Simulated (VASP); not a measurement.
BiB15P16 (a cell with a defect), 64 atoms in the cell. The cell holds a defect, 64 atoms: a = 9.040 Å, b = 9.040 Å, c = 9.040 Å, α = 90.00°, β = 90.00°, γ = 90.00°. 

```yaml
Program: VASP 6.6.1
Task: single point
Functional: PBEsol
Potentials_or_basis: VASP PAW PBE potentials, release 64 (B, Bi_d, P)
Cutoff: 420 eV
k_mesh: 1 × 1 × 1, shifted
Occupations: fermi-dirac, width 0.05 eV
Spin: no spin polarisation
Dipole_correction: no
Further_INCAR_settings: LREAL = Auto; ALGO = Normal; EDIFF = 1e-06; NBANDS = 178; ISYM = 0
```

Potentials or basis: VASP PAW PBE potentials, release 64 (B, Bi_d, P).

Command:

```console
$ cat potpaw_PBE.64/B/POTCAR potpaw_PBE.64/Bi_d/POTCAR potpaw_PBE.64/P/POTCAR > POTCAR
$ mpirun -np 1 vasp_std > vasp.out
```

Hardware: 1 thread of AMD EPYC 7R13, with other jobs on the host.

Problem. Estimate the wall time of this run.

Solution. Wall time 14 min on 1 thread of AMD EPYC 7R13, on a shared host, peak memory 0.6 GiB. Counts: scf iterations 14, k points 4.
